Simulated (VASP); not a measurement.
Wanted: the native input for a VASP 6.6.1 run.

```yaml
Task: single point
Functional: PBE
Dispersion: D3(BJ)
Potentials_or_basis: VASP PAW PBE potentials, release 64 (Cd, Te)
Cutoff: 500 eV
k_mesh: 6 × 6 × 6
Occupations: gaussian, width 0.1 eV
Spin: no spin polarisation
Dipole_correction: no
Further_INCAR_settings: ALGO = Normal; EDIFF = 1e-06; NBANDS = 16
```

The structure of CdTe lies in POSCAR:

```
CdTe
1.0
    0.0000000000      3.2500000000      3.2500000000
    3.2500000000      0.0000000000      3.2500000000
    3.2500000000      3.2500000000      0.0000000000
Cd Te
1 1
Direct
    0.0000000000      0.0000000000      0.0000000000
    0.2500000000      0.2500000000      0.2500000000
```

One way to write it, as run:

INCAR

```
PREC = Accurate ; ENCUT = 500
EDIFF = 1E-6 ; ISMEAR = 0
SIGMA = 0.1 ; LREAL = F
LASPH = T ; NELM = 120
ALGO = Normal ; ISIF = 2
LWAVE = F ; LCHARG = F
GGA = PE ; IVDW = 12
NBANDS = 16 ; GGA_COMPAT = F
```

KPOINTS

```
regular mesh
0
Gamma
  6 6 6
```

Potentials or basis: VASP PAW PBE potentials, release 64 (Cd, Te).

Launch:

```console
$ cat potpaw_PBE.64/Cd/POTCAR potpaw_PBE.64/Te/POTCAR > POTCAR
$ mpirun -np 1 vasp_std > vasp.out
```

Results of the run:

| Item | Value |
| --- | --- |
| Pressure | 0.5 GPa |
| Band gap on the k mesh | 0.74 eV |
| Dispersion energy per atom | -0.338 eV |

Caveat: semilocal functionals underestimate gaps, and a narrow one can read as zero; spin-orbit coupling is left out, which moves the levels of the heavy elements.

It took 13 s on 1 thread of Intel Xeon 8481C, on a shared host, peak memory 0.22 GiB.
